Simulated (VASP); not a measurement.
# SnTe (wurtzite type) (P6_3mc) in VASP: single point with PBE

Aim: the single point of SnTe (wurtzite type) with PBE.

All numbers are computed with VASP 6.6.1; they aren't measurements. Logs are shortened: lines on timing, memory, paths and dates and some standing lists are left out, and cuts for length are marked.

## (1) The cell of the first run

Symmetry: P6_3mc, No. 186, hexagonal system. Conventional cell: a = 5.436 Å, b = 5.436 Å, c = 6.533 Å, α = 90.00°, β = 90.00°, γ = 120.00°. Within 4.0 Å of Sn (site symmetry 3m) lie 5 Te at 3.06 to 3.48 Å. Within 4.0 Å of Te (site symmetry 3m) lie 5 Sn at 3.06 to 3.48 Å.

## (2) Single point, PBE

File POSCAR:

```
SnTe
1.0
    5.4355798124      0.0000000000      0.0000000000
   -2.7177899062      4.7073502018      0.0000000000
    0.0000000000      0.0000000000      6.5333072659
Sn Te
2 2
Direct
    0.3333333333      0.6666666667     -0.0458521505
    0.6666666667      0.3333333333      0.4541478495
    0.3333333333      0.6666666667      0.4218521505
    0.6666666667      0.3333333333      0.9218521505
```

File INCAR.step1:

```
PREC = Accurate
ENCUT = 400
EDIFF = 1E-6
ISMEAR = -1
SIGMA = 0.05
LREAL = False
LASPH = True
NELM = 120
ALGO = Normal
ISIF = 2
LWAVE = False
LCHARG = True
GGA = PE
NBANDS = 28
GGA_COMPAT = False
NEDOS = 2001
LORBIT = 11
```

File KPOINTS.step1:

```
regular mesh
0
Gamma
  9 9 5
```

File INCAR.step2:

```
PREC = Accurate
ENCUT = 400
EDIFF = 1E-6
ISMEAR = -5
SIGMA = 0.05
LREAL = False
LASPH = True
NELM = 120
ALGO = Normal
ISIF = 2
LWAVE = False
LCHARG = False
GGA = PE
LORBIT = 10
NEDOS = 2001
ICHARG = 11
GGA_COMPAT = False
```

File KPOINTS.step2:

```
regular mesh
0
Gamma
  14 14 8
```

Potentials or basis: VASP PAW PBE potentials, release 64 (Sn_d, Te).

The run is started by

```console
> cat potpaw_PBE.64/Sn_d/POTCAR potpaw_PBE.64/Te/POTCAR > POTCAR
> cp INCAR.step1 INCAR
> cp KPOINTS.step1 KPOINTS
> mpirun -np 1 vasp_std > vasp.out
> cp INCAR.step2 INCAR
> cp KPOINTS.step2 KPOINTS
> mpirun -np 1 vasp_std > vasp.out
```

OUTCAR:

```text
PREC = Accurate
   ENCUT = 400
   EDIFF = 1E-6
   ISMEAR = -5
   LREAL = False
   LASPH = True
   NELM = 120
   ISIF = 2
   GGA = PE
   LORBIT = 10
   ICHARG = 11

 ion  position               nearest neighbor table
   1  0.333  0.667  0.954-   3 3.06   4 3.15   4 3.15   4 3.15   3 3.48
   2  0.667  0.333  0.454-   4 3.06   3 3.15   3 3.15   3 3.15   4 3.48
   3  0.333  0.667  0.422-   1 3.06   2 3.15   2 3.15   2 3.15   1 3.48
   4  0.667  0.333  0.922-   2 3.06   1 3.15   1 3.15   1 3.15   2 3.48

  LATTYP: Found a hexagonal cell.
 ALAT       =     5.4355798124
 C/A-ratio  =     1.2019522280

  Lattice vectors:

 A1 = (   5.4355798124,   0.0000000000,   0.0000000000)
 A2 = (  -2.7177899062,   4.7073502018,   0.0000000000)
 A3 = (   0.0000000000,   0.0000000000,   6.5333072659)

Analysis of symmetry for initial positions (statically):
=====================================================================
 Subroutine PRICEL returns:
 Original cell was already a primitive cell.

 Routine SETGRP: Setting up the symmetry group for a
 hexagonal supercell.

 Subroutine GETGRP returns: Found 12 space group operations
 (whereof  6 operations were pure point group operations)
 out of a pool of 24 trial point group operations.

The static configuration has the point symmetry C_3v.
 The point group associated with its full space group is C_6v.

Analysis of symmetry for dynamics (positions and initial velocities):
=====================================================================
 Subroutine PRICEL returns:
 Original cell was already a primitive cell.

 Routine SETGRP: Setting up the symmetry group for a
 hexagonal supercell.

 Subroutine GETGRP returns: Found 12 space group operations
 (whereof  6 operations were pure point group operations)
 out of a pool of 24 trial point group operations.

The dynamic configuration has the point symmetry C_3v.
 The point group associated with its full space group is C_6v.

 Subroutine INISYM returns: Found 12 space group operations
 (whereof  6 operations are pure point group operations),
 and found     1 'primitive' translations

----------------------------------------------------------------------------------------

                                     Primitive cell

  volume of cell :     167.1689

  direct lattice vectors                    reciprocal lattice vectors
     5.435579812  0.000000000  0.000000000     0.183973014  0.106216869  0.000000000
    -2.717789906  4.707350202  0.000000000     0.000000000  0.212433738  0.000000000
     0.000000000  0.000000000  6.533307266     0.000000000  0.000000000  0.153061835

  length of vectors
     5.435579812  5.435579812  6.533307266     0.212433738  0.212433738  0.153061835

  position of ions in fractional coordinates (direct lattice)
     0.333333333  0.666666667  0.954147850
     0.666666667  0.333333333  0.454147850
     0.333333333  0.666666667  0.421852151
     0.666666667  0.333333333  0.921852151

  ion indices of the primitive-cell ions
   primitive index   ion index
                 1           1
                 2           2
                 3           3
                 4           4

----------------------------------------------------------------------------------------

 KPOINTS: regular mesh

Automatic generation of k-mesh.
 Grid dimensions read from file:
 generate k-points for:   14   14    8

 Generating k-lattice:

  Cartesian coordinates                     Fractional coordinates (reciprocal lattice)
     0.013140930  0.007586919  0.000000000     0.071428571  0.000000000  0.000000000
     0.000000000  0.015173838  0.000000000     0.000000000  0.071428571  0.000000000
     0.000000000  0.000000000  0.019132729     0.000000000  0.000000000  0.125000000

  Length of vectors
     0.015173838  0.015173838  0.019132729

  Shift w.r.t. Gamma in fractional coordinates (k-lattice)
     0.000000000  0.000000000  0.000000000

 TETIRR: Found   1624 inequivalent tetrahedra from     9408

 Subroutine IBZKPT returns following result:
 ===========================================

 Found    120 irreducible k-points:

 Following reciprocal coordinates:
            Coordinates               Weight
  0.000000  0.000000  0.000000      1.000000
  0.071429 -0.000000  0.000000      6.000000
  0.142857  0.000000  0.000000      6.000000
  0.214286  0.000000  0.000000      6.000000
  0.285714  0.000000  0.000000      6.000000
  0.357143  0.000000  0.000000      6.000000
[... 16 lines left out ...]
  0.285714  0.285714  0.000000      6.000000
  0.357143  0.285714  0.000000      6.000000
 [... further k-points ...]
   k-points           NKPTS =    120   k-points in BZ     NKDIM =    120   number of bands    NBANDS=     24
   number of dos      NEDOS =   2001   number of ions     NIONS =      4
   total plane-waves  NPLWV =  62208
   dimension x,y,z NGX =    36 NGY =   36 NGZ =   48
   dimension x,y,z NGXF=    72 NGYF=   72 NGZF=   96
   ions per type =               2   2
   NGX,Y,Z   is equivalent  to a cutoff of  11.01, 11.01, 12.21 a.u.
   NGXF,Y,Z  is equivalent  to a cutoff of  22.02, 22.02, 24.43 a.u.
 SYSTEM =  unknown system
   PREC   = accura    normal or accurate (medium, high low for compatibility)
   ISTART =      0    job   : 0-new  1-cont  2-samecut
   ICHARG =     11    charge: 1-file 2-atom 10-const
   ISPIN  =      1    spin polarized calculation?
   LNONCOLLINEAR =      F non collinear calculations
   LSORBIT =      F    spin-orbit coupling
   LASPH  =      T    aspherical Exc in radial PAW
   ENCUT  =  400.0 eV  29.40 Ry    5.42 a.u.   8.86  8.86 10.65*2*pi/ulx,y,z
   NELM   =    120;   NELMIN=  2; NELMDL=  0     # of ELM steps
   EDIFF  = 0.1E-05   stopping-criterion for ELM
   LREAL  =      F    real-space projection
   EDIFFG = 0.1E-04   stopping-criterion for IOM
   NSW    =      0    number of steps for IOM
   IBRION =     -1    ionic relax: 0-MD 1-quasi-New 2-CG
   NFREE  =      0    steps in history (QN), initial steepest desc. (CG)
   ISIF   =      2    stress and relaxation
   ISYM   =      2    0-nonsym 1-usesym 2-fastsym
   POTIM  = 0.5000    time-step for ionic-motion
   TEBEG  =    0.0;   TEEND  =   0.0 temperature during run
   PSTRESS=    0.0 pullay stress
   NELECT =      40.0000    total number of electrons
   NUPDOWN=      -1.0000    fix difference up-down
   EMIN   =  10.00;   EMAX   =-10.00  energy-range for DOS
   EFERMI =   0.00;   METHOD = LEGACY
   ISMEAR =    -5;   SIGMA  =   0.05  broadening in eV -4-tet -1-fermi 0-gaus
   EFERMI_NEDOS =   21; number of points for ismear=-14 and -15
   IALGO  =     38    algorithm
   IMIX   =      4    mixing-type and parameters
     AMIX     =   0.40;   BMIX     =  1.00
     AMIX_MAG =   1.60;   BMIX_MAG =  1.00
  volume/ion in A,a.u.               =      41.79       282.03
  Fermi-wavevector in a.u.,A,eV,Ry     =   1.016349  1.920622 14.054355  1.032966
  Thomas-Fermi vector in A             =   2.149688
   LORBIT       =     10    0 simple, 1 ext, 2 COOP (PROOUT), +10 PAW based schemes
   GGA     = PE    functional components
   LHFCALC =     F    Hartree Fock is set to
   AEXX    =    0.0000 exact exchange contribution
   IVDW    =     0    specifies the selected vdW correction
   LEPSILON=     F    determine dielectric tensor
   LRPA    =     F    only Hartree local field effects (RPA)
 non-spin polarized calculation
 Fermi weights with tetrahedron method with Bloechl corrections
  energy-cutoff  :      400.00
  volume of cell :      167.17
 maximum number of plane-waves:      3065
 NGX is ok and might be reduce to    36

 number of electron      39.9999971 magnetization

 Free energy of the ion-electron system (eV)
  ---------------------------------------------------
  ext. energy  EPLUGINS =         0.00000000
  ---------------------------------------------------
  free energy    TOTEN  =       -14.66446621 eV

  energy without entropy =      -14.66446621  energy(sigma->0) =      -14.66446621

 E-fermi :   3.9836     XC(G=0):  -7.9425

 val. band max:        3.9739664295   @ k =   0.3571   0.2857   0.5000
 cond. band min:       4.6936863932   @ k =   0.0714   0.0714   0.0000
 fundamental gap:      0.7197199637
 Fermi energy:         3.9836496701

 k-point     1 :       0.0000    0.0000    0.0000
  band No.  band energies     occupation
      1     -17.7019      2.00000
      2     -17.7019      2.00000
      3     -17.7017      2.00000
      4     -17.7017      2.00000
      5     -17.6949      2.00000
      6     -17.6850      2.00000
[... 16 lines left out ...]
     23       6.3439      0.00000
     24       6.3440      0.00000

 k-point     2 :       0.0714   -0.0000    0.0000
  band No.  band energies     occupation
      1     -17.7022      2.00000
      2     -17.7019      2.00000
      3     -17.7017      2.00000
      4     -17.7015      2.00000
      5     -17.6945      2.00000
      6     -17.6851      2.00000
[... 16 lines left out ...]
     23       6.3401      0.00000
     24       6.4281      0.00000

 k-point     3 :       0.1429    0.0000    0.0000
  band No.  band energies     occupation
      1     -17.7027      2.00000
      2     -17.7019      2.00000
      3     -17.7018      2.00000
      4     -17.7012      2.00000
      5     -17.6937      2.00000
      6     -17.6852      2.00000
[... 16 lines left out ...]
     23       6.3481      0.00000
     24       6.6660      0.00000

 k-point     4 :       0.2143    0.0000    0.0000
  band No.  band energies     occupation
      1     -17.7034      2.00000
      2     -17.7019      2.00000
      3     -17.7018      2.00000
      4     -17.7008      2.00000
      5     -17.6925      2.00000
      6     -17.6853      2.00000
[... 16 lines left out ...]
     23       6.4147      0.00000
     24       7.0217      0.00000

 k-point     5 :       0.2857    0.0000    0.0000
  band No.  band energies     occupation
      1     -17.7040      2.00000
      2     -17.7021      2.00000
      3     -17.7016      2.00000
      4     -17.7003      2.00000
      5     -17.6913      2.00000
      6     -17.6856      2.00000
[... 16 lines left out ...]
     23       6.5797      0.00000
     24       7.4480      0.00000

 k-point     6 :       0.3571    0.0000    0.0000
  band No.  band energies     occupation
      1     -17.7045      2.00000
      2     -17.7023      2.00000
      3     -17.7014      2.00000
      4     -17.7000      2.00000
      5     -17.6901      2.00000
      6     -17.6859      2.00000
[... 16 lines left out ...]
     23       6.8291      0.00000
     24       7.6315      0.00000
[... 379 lines left out ...]
 k-point    21 :       0.2857    0.2143    0.0000
  band No.  band energies     occupation
      1     -17.7042      2.00000
      2     -17.7031      2.00000
      3     -17.7014      2.00000
      4     -17.6995      2.00000
      5     -17.6889      2.00000
      6     -17.6864      2.00000
[... 16 lines left out ...]
     23       6.7322      0.00000
     24       7.8794      0.00000

 k-point    22 :       0.3571    0.2143    0.0000
  band No.  band energies     occupation
      1     -17.7043      2.00000
      2     -17.7032      2.00000
      3     -17.7014      2.00000
      4     -17.6994      2.00000
      5     -17.6883      2.00000
      6     -17.6868      2.00000
[... 16 lines left out ...]
     23       6.7777      0.00000
     24       7.9498      0.00000

 k-point    23 :       0.2857    0.2857    0.0000
  band No.  band energies     occupation
      1     -17.7041      2.00000
      2     -17.7034      2.00000
      3     -17.7015      2.00000
      4     -17.6993      2.00000
      5     -17.6882      2.00000
      6     -17.6868      2.00000
[... 16 lines left out ...]
     23       6.7578      0.00000
     24       7.8653      0.00000

 k-point    24 :       0.3571    0.2857    0.0000
  band No.  band energies     occupation
      1     -17.7039      2.00000
      2     -17.7035      2.00000
      3     -17.7015      2.00000
      4     -17.6992      2.00000
      5     -17.6877      2.00000
      6     -17.6871      2.00000
[... 16 lines left out ...]
     23       6.7466      0.00000
     24       7.6983      0.00000

 [... further k-points ...]

------------------------ aborting loop because EDIFF is reached ----------------------------------------

  FORCE on cell =-STRESS in cart. coord.  units (eV):
  Direction    XX          YY          ZZ          XY          YZ          ZX
  --------------------------------------------------------------------------------------
  -------------------------------------------------------------------------------------
  Total       -0.0130715     -0.0130715     -0.0290400      0.0000000      0.0000000     -0.0000000
  in kB       -0.1252799     -0.1252799     -0.2783249      0.0000000      0.0000000     -0.0000000
  external PRESSURE =      -0.1762949 kB  Pullay stress =       0.0000000 kB

 VOLUME and BASIS-vectors are now :
 -----------------------------------------------------------------------------
  energy-cutoff  :      400.00
  volume of cell :      167.17
      direct lattice vectors                 reciprocal lattice vectors
     5.435579812  0.000000000  0.000000000     0.183973014  0.106216869  0.000000000
    -2.717789906  4.707350202  0.000000000     0.000000000  0.212433738  0.000000000
     0.000000000  0.000000000  6.533307266     0.000000000  0.000000000  0.153061835

 POSITION                                       TOTAL-FORCE (eV/Angst)
 -----------------------------------------------------------------------------------
     -0.00000      3.13823      6.23374         0.000000      0.000000     -0.018282
      2.71779      1.56912      2.96709        -0.000000      0.000000     -0.018282
     -0.00000      3.13823      2.75609        -0.000000      0.000000      0.018282
      2.71779      1.56912      6.02274        -0.000000     -0.000000      0.018282
 -----------------------------------------------------------------------------------
    total drift:                               -0.000000      0.000000     -0.000321

  FREE ENERGIE OF THE ION-ELECTRON SYSTEM (eV)
  ---------------------------------------------------
  free  energy   TOTEN  =       -14.6644662121 eV

  energy  without entropy=      -14.6644662121  energy(sigma->0) =      -14.66446621

 total charge

# of ion       s       p       d       tot
------------------------------------------
    1        1.383   0.710   9.965  12.058
    2        1.383   0.710   9.965  12.058
    3        1.387   1.959   0.020   3.366
    4        1.387   1.959   0.020   3.366
--------------------------------------------------
tot          5.541   5.337  19.970  30.848
```

Wall time 7.7 min (1 thread of Intel Xeon 8259CL, shared host); peak memory 0.43 GiB.

What came out:

```
Valence electrons inside the program's atomic spheres : Sn 12.06; Te 3.37
```

Levels at points of the mesh, in eV from the valence-band top:
```csv
k point,band 18,band 19,band 20,band 21,band 22,band 23
"(0.00, 0.00, 0.00)",-1.83,-1.83,-1.82,0.76,0.76,2.37
"(0.50, 0.00, 0.00)",-2.21,-2.06,-0.51,1.87,2.67,3.18
"(0.00, 0.00, 0.50)",-2.57,-1.46,-1.46,1.30,1.30,1.30
"(0.50, 0.00, 0.50)",-1.91,-0.75,-0.75,0.89,0.89,2.47
```

Caveat: spin-orbit coupling is left out, which moves the levels of the heavy elements.
